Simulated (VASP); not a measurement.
# AlN in VASP: single point with PBE+D3(BJ)

Aim: the single point of AlN with PBE+D3(BJ).

Everything below comes from runs of VASP 6.6.1. Logs are shortened: lines on timing, memory, paths and dates and some standing lists are left out, and cuts for length are marked.

## Step 1: The cell of the first run

The cell holds a slab with vacuum, 4 atoms: a = 3.121 Å, b = 3.121 Å, c = 17.500 Å, α = 90.00°, β = 90.00°, γ = 120.00°.

## Step 2: Single point, PBE+D3(BJ) (layers slid over each other)

INCAR reads:

```
  PREC = Accurate
  ENCUT = 520
  EDIFF = 1E-6
  ISMEAR = 0
  SIGMA = 0.05
  LREAL = F
  LASPH = T
  NELM = 120
  ALGO = Normal
  ISIF = 2
  LWAVE = F
  LCHARG = T
  LDIPOL = T
  IDIPOL = 3
  DIPOL = 0.5 0.5 0.374
  GGA = PE
  IVDW = 12
  LELF = T
  LVHAR = T
  LVACPOTAV = T
  NBANDS = 16
  GGA_COMPAT = F
  NELMDL = -8
```

KPOINTS reads:

```
regular mesh
0
Gamma
  9 9 1
```

POSCAR reads:

```
AlN
1.0
    3.1210849907      0.0000000000      0.0000000000
   -1.5605424954      2.7029388893      0.0000000000
    0.0000000000      0.0000000000     17.5000000000
Al N
2 2
Direct
    0.3333333333      0.6666666667      0.2571428571
    0.5000000000      1.0000000000      0.4914285714
    0.6666666667      0.3333333333      0.2571428571
    0.8333333333      0.6666666667      0.4914285714
```

Potentials or basis: VASP PAW PBE potentials, release 64 (Al, N).

Run with:

```sh
$ cat potpaw_PBE.64/Al/POTCAR potpaw_PBE.64/N/POTCAR > POTCAR
$ mpirun -np 1 vasp_std > vasp.out
```

OUTCAR:

```text
PREC = Accurate
   ENCUT = 520
   EDIFF = 1E-6
   ISMEAR = 0
   LREAL = F
   LASPH = T
   NELM = 120
   ISIF = 2
   GGA = PE
   IVDW = 12
   NELMDL = -8
 IVDW          = 12

 ion  position               nearest neighbor table
   1  0.333  0.667  0.257-   3 1.80   3 1.80   3 1.80
   2  0.500  0.000  0.491-   4 1.80   4 1.80   4 1.80
   3  0.667  0.333  0.257-   1 1.80   1 1.80   1 1.80
   4  0.833  0.667  0.491-   2 1.80   2 1.80   2 1.80

  LATTYP: Found a hexagonal cell.
 ALAT       =     3.1210849907
 C/A-ratio  =     5.6070244970

  Lattice vectors:

 A1 = (   3.1210849907,   0.0000000000,   0.0000000000)
 A2 = (  -1.5605424954,   2.7029388893,   0.0000000000)
 A3 = (   0.0000000000,   0.0000000000,  17.5000000000)

Analysis of symmetry for initial positions (statically):
=====================================================================
 Subroutine PRICEL returns:
 Original cell was already a primitive cell.

 Routine SETGRP: Setting up the symmetry group for a
 hexagonal supercell.

 Subroutine GETGRP returns: Found  2 space group operations
 (whereof  2 operations were pure point group operations)
 out of a pool of 24 trial point group operations.

The static configuration has the point symmetry C_1h.

Analysis of symmetry for dynamics (positions and initial velocities):
=====================================================================
 Subroutine PRICEL returns:
 Original cell was already a primitive cell.

 Routine SETGRP: Setting up the symmetry group for a
 hexagonal supercell.

 Subroutine GETGRP returns: Found  2 space group operations
 (whereof  2 operations were pure point group operations)
 out of a pool of 24 trial point group operations.

The dynamic configuration has the point symmetry C_1h.

 Subroutine INISYM returns: Found  2 space group operations
 (whereof  2 operations are pure point group operations),
 and found     1 'primitive' translations

----------------------------------------------------------------------------------------

                                     Primitive cell

  volume of cell :     147.6318

  direct lattice vectors                    reciprocal lattice vectors
     3.121084991  0.000000000  0.000000000     0.320401400  0.184983834  0.000000000
    -1.560542495  2.702938889  0.000000000     0.000000000  0.369967669  0.000000000
     0.000000000  0.000000000 17.500000000     0.000000000  0.000000000  0.057142857

  length of vectors
     3.121084991  3.121084991 17.500000000     0.369967669  0.369967669  0.057142857

  position of ions in fractional coordinates (direct lattice)
     0.333333333  0.666666667  0.257142857
     0.500000000  0.000000000  0.491428571
     0.666666667  0.333333333  0.257142857
     0.833333333  0.666666667  0.491428571

  ion indices of the primitive-cell ions
   primitive index   ion index
                 1           1
                 2           2
                 3           3
                 4           4

----------------------------------------------------------------------------------------

 KPOINTS: regular mesh

Automatic generation of k-mesh.
 Grid dimensions read from file:
 generate k-points for:    9    9    1

 Generating k-lattice:

  Cartesian coordinates                     Fractional coordinates (reciprocal lattice)
     0.035600156  0.020553759  0.000000000     0.111111111  0.000000000  0.000000000
     0.000000000  0.041107519  0.000000000     0.000000000  0.111111111  0.000000000
     0.000000000  0.000000000  0.057142857     0.000000000  0.000000000  1.000000000

  Length of vectors
     0.041107519  0.041107519  0.057142857

  Shift w.r.t. Gamma in fractional coordinates (k-lattice)
     0.000000000  0.000000000  0.000000000

 Subroutine IBZKPT returns following result:
 ===========================================

 Found     25 irreducible k-points:

 Following reciprocal coordinates:
            Coordinates               Weight
  0.000000  0.000000  0.000000      1.000000
  0.111111 -0.000000  0.000000      4.000000
  0.000000  0.111111  0.000000      2.000000
  0.222222  0.000000  0.000000      4.000000
  0.000000  0.222222  0.000000      2.000000
  0.333333  0.000000  0.000000      4.000000
[... 16 lines left out ...]
 -0.222222 -0.444444  0.000000      4.000000
  0.444444  0.333333  0.000000      4.000000
   k-points           NKPTS =     25   k-points in BZ     NKDIM =     25   number of bands    NBANDS=     16
   number of dos      NEDOS =    301   number of ions     NIONS =      4
   total plane-waves  NPLWV =  80640
   dimension x,y,z NGX =    24 NGY =   24 NGZ =  140
   dimension x,y,z NGXF=    48 NGYF=   48 NGZF=  280
   ions per type =               2   2
   NGX,Y,Z   is equivalent  to a cutoff of  12.78, 12.78, 13.30 a.u.
   NGXF,Y,Z  is equivalent  to a cutoff of  25.57, 25.57, 26.60 a.u.
 SYSTEM =  unknown system
   PREC   = accura    normal or accurate (medium, high low for compatibility)
   ISTART =      0    job   : 0-new  1-cont  2-samecut
   ICHARG =      2    charge: 1-file 2-atom 10-const
   ISPIN  =      1    spin polarized calculation?
   LNONCOLLINEAR =      F non collinear calculations
   LSORBIT =      F    spin-orbit coupling
   LASPH  =      T    aspherical Exc in radial PAW
   ENCUT  =  520.0 eV  38.22 Ry    6.18 a.u.   5.80  5.80 32.54*2*pi/ulx,y,z
   NELM   =    120;   NELMIN=  2; NELMDL= -8     # of ELM steps
   EDIFF  = 0.1E-05   stopping-criterion for ELM
   LREAL  =      F    real-space projection
   EDIFFG = 0.1E-04   stopping-criterion for IOM
   NSW    =      0    number of steps for IOM
   IBRION =     -1    ionic relax: 0-MD 1-quasi-New 2-CG
   NFREE  =      0    steps in history (QN), initial steepest desc. (CG)
   ISIF   =      2    stress and relaxation
   ISYM   =      2    0-nonsym 1-usesym 2-fastsym
   POTIM  = 0.5000    time-step for ionic-motion
   TEBEG  =    0.0;   TEEND  =   0.0 temperature during run
   PSTRESS=    0.0 pullay stress
   NELECT =      16.0000    total number of electrons
   NUPDOWN=      -1.0000    fix difference up-down
   EMIN   =  10.00;   EMAX   =-10.00  energy-range for DOS
   EFERMI =   0.00;   METHOD = LEGACY
   ISMEAR =     0;   SIGMA  =   0.05  broadening in eV -4-tet -1-fermi 0-gaus
   EFERMI_NEDOS =   21; number of points for ismear=-14 and -15
   IALGO  =     38    algorithm
   IMIX   =      4    mixing-type and parameters
     AMIX     =   0.40;   BMIX     =  1.00
     AMIX_MAG =   1.60;   BMIX_MAG =  1.00
  volume/ion in A,a.u.               =      36.91       249.07
  Fermi-wavevector in a.u.,A,eV,Ry     =   0.780527  1.474983  8.288984  0.609223
  Thomas-Fermi vector in A             =   1.883857
   LORBIT       =      0    0 simple, 1 ext, 2 COOP (PROOUT), +10 PAW based schemes
   GGA     = PE    functional components
   LHFCALC =     F    Hartree Fock is set to
   AEXX    =    0.0000 exact exchange contribution
   IVDW    =    12    specifies the selected vdW correction
   LEPSILON=     F    determine dielectric tensor
   LRPA    =     F    only Hartree local field effects (RPA)
 non-spin polarized calculation
 Gauss-broadening in eV      SIGMA  =   0.05
  energy-cutoff  :      520.00
  volume of cell :      147.63
 maximum number of plane-waves:      4006
   NGX = 11   NGY = 11   NGZ = 65

 dipolmoment           0.000000      0.000000     -0.000029 electrons x Angstroem

 number of electron      15.9999998 magnetization

 dipolmoment           0.000000      0.000000      0.001173 electrons x Angstroem

 Free energy of the ion-electron system (eV)
  ---------------------------------------------------
  ext. energy  EPLUGINS =         0.00000000
  ---------------------------------------------------
  free energy    TOTEN  =       -27.74761817 eV

  energy without entropy =      -27.74761817  energy(sigma->0) =      -27.74761817

 E-fermi :  -1.7546     XC(G=0):  -4.3075

 val. band max:       -2.0188721901   @ k =   0.3333   0.3333   0.0000
 cond. band min:       0.4253697098   @ k =   0.0000   0.0000   0.0000
 fundamental gap:      2.4442418999
 Fermi energy:        -1.7546150030

 k-point     1 :       0.0000    0.0000    0.0000
  band No.  band energies     occupation
      1     -15.8252      2.00000
      2     -15.7743      2.00000
      3      -4.7237      2.00000
      4      -4.0336      2.00000
      5      -2.8228      2.00000
      6      -2.8226      2.00000
[... 8 lines left out ...]
     15       6.0654      0.00000
     16       8.1332      0.00000

 k-point     2 :       0.1111   -0.0000    0.0000
  band No.  band energies     occupation
      1     -15.6924      2.00000
      2     -15.6430      2.00000
      3      -4.5487      2.00000
      4      -3.8854      2.00000
      5      -3.4728      2.00000
      6      -3.4191      2.00000
[... 8 lines left out ...]
     15       6.2091      0.00000
     16       8.2451      0.00000

 k-point     3 :       0.0000    0.1111    0.0000
  band No.  band energies     occupation
      1     -15.6924      2.00000
      2     -15.6430      2.00000
      3      -4.5486      2.00000
      4      -3.8864      2.00000
      5      -3.4675      2.00000
      6      -3.4212      2.00000
[... 8 lines left out ...]
     15       6.2092      0.00000
     16       8.2439      0.00000

 k-point     4 :       0.2222    0.0000    0.0000
  band No.  band energies     occupation
      1     -15.3276      2.00000
      2     -15.2825      2.00000
      3      -4.8048      2.00000
      4      -4.7298      2.00000
      5      -4.0212      2.00000
      6      -3.4236      2.00000
[... 8 lines left out ...]
     15       6.5739      0.00000
     16       7.5088      0.00000
[... 324 lines left out ...]
 k-point    22 :       0.3333    0.2222    0.0000
  band No.  band energies     occupation
      1     -14.3272      2.00000
      2     -14.2980      2.00000
      3      -6.4288      2.00000
      4      -6.3522      2.00000
      5      -4.8954      2.00000
      6      -4.8454      2.00000
[... 8 lines left out ...]
     15       7.1330      0.00000
     16       7.8390      0.00000

 k-point    23 :      -0.2222   -0.4444    0.0000
  band No.  band energies     occupation
      1     -14.3264      2.00000
      2     -14.2990      2.00000
      3      -6.4169      2.00000
      4      -6.3622      2.00000
      5      -4.8967      2.00000
      6      -4.8453      2.00000
[... 8 lines left out ...]
     15       7.1740      0.00000
     16       7.8415      0.00000

 k-point    24 :       0.4444    0.3333    0.0000
  band No.  band energies     occupation
      1     -14.3276      2.00000
      2     -14.2975      2.00000
      3      -6.4298      2.00000
      4      -6.3531      2.00000
      5      -4.8906      2.00000
      6      -4.8486      2.00000
[... 8 lines left out ...]
     15       7.0485      0.00000
     16       7.8727      0.00000

 [... further k-points ...]

------------------------ aborting loop because EDIFF is reached ----------------------------------------

 Edisp (eV)   -0.48529

 E8    (eV) :    -0.1936

  FORCE on cell =-STRESS in cart. coord.  units (eV):
  Direction    XX          YY          ZZ          XY          YZ          ZX
  --------------------------------------------------------------------------------------
  -------------------------------------------------------------------------------------
  Total      -0.15321    -0.07910    -0.37640     0.00000     0.15044    -0.00000
  in kB      -1.66267    -0.85844    -4.08492     0.00000     1.63264    -0.00000
  external pressure =       -2.20 kB  Pullay stress =        0.00 kB

 VOLUME and BASIS-vectors are now :
 -----------------------------------------------------------------------------
  energy-cutoff  :      520.00
  volume of cell :      147.63
      direct lattice vectors                 reciprocal lattice vectors
     3.121084991  0.000000000  0.000000000     0.320401400  0.184983834  0.000000000
    -1.560542495  2.702938889  0.000000000     0.000000000  0.369967669  0.000000000
     0.000000000  0.000000000 17.500000000     0.000000000  0.000000000  0.057142857

 POSITION                                       TOTAL-FORCE (eV/Angst)
 -----------------------------------------------------------------------------------
     -0.00000      1.80196      4.50000         0.000000     -0.004737      0.092160
      1.56054      0.00000      8.60000        -0.000000      0.019327     -0.095915
      1.56054      0.90098      4.50000         0.000000     -0.031938     -0.008229
      1.56054      1.80196      8.60000        -0.000000      0.017348      0.011984
 -----------------------------------------------------------------------------------
    total drift:                               -0.000001      0.000064      0.000025

  FREE ENERGIE OF THE ION-ELECTRON SYSTEM (eV)
  ---------------------------------------------------
  free  energy   TOTEN  =       -28.2329118476 eV

  energy  without entropy=      -28.2329118476  energy(sigma->0) =      -28.23291185

 vacuum level on the upper side and lower side of the slab         3.235         3.210
```

Wall time 1.7 min (1 thread of Intel Xeon 8481C, shared host); peak memory 0.29 GiB.

Results:

```
Free energy                : -28.2329 eV
Largest force              : 0.098 eV/Å
Band gap on the k mesh     : 2.44 eV (least direct gap 3.22 eV)
Dispersion energy per atom : -0.121 eV
```

Forces in eV/Å, atoms in the order of the input:
```
Al   0.000 -0.005  0.092
Al   0.000  0.019 -0.096
N    0.000 -0.032 -0.008
N    0.000  0.017  0.012
```

Caveat: the cell differs from its parent crystal (layers slid over each other).
